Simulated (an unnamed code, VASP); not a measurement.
# Two plane-wave programs on KF

```
CELL_PARAMETERS angstrom
3.19360 0.01473 0.01473
0.01473 3.19360 0.01473
0.01473 0.01473 3.19360
ATOMIC_POSITIONS crystal
K 0.00000 0.00000 0.00000
F 0.50000 0.50000 0.50000
```

Change from the starting cell: shear_111 strain +1.4%.

Alike in both runs: task single point; functional r2SCAN; k mesh 8 × 8 × 8; no spin polarisation.

|  | VASP | unnamed code |
| --- | --- | --- |
| version | VASP 6.6.1 | unnamed code |
| potentials or method | VASP PAW PBE potentials, release 64 (K_sv, F) | plane waves, PAW |
| plane-wave cutoff (eV) | 520 | 500 |
| occupations | gaussian, width 0.01 eV | fixed |
| valence electrons in the cell | 16 | 16 |

```csv
,VASP,unnamed code,unnamed code less VASP
gap on the k mesh at the Fermi level (eV),7.62,7.61,-0.003
pressure (GPa),-0.6,-0.5,+0.02
"traceless stress, the component that is largest in VASP (GPa)",-0.10,-0.09,+0.009
```

VASP's potentials were made for PBE, not for r2SCAN.

How long it took:

|  | VASP | unnamed code |
| --- | --- | --- |
| wall time | not given | 3.2 s |
| run on | 1 core | 4 threads |
| processor | Intel Xeon Platinum 8559C (Emerald Rapids) | not recorded |
| launch command | `mpirun -np 1 vasp_std > vasp.out` | `dft run input.yaml --threads 4 --pin off --max-ram 3686MiB --backend cpu --events-out ev --progress --plain --runs-dir out` |

Each time is that of a single run on a host shared with other jobs, which can slow it. A time includes anything else that the run computed. The unnamed code was a development build. These times show the scale of the cost.
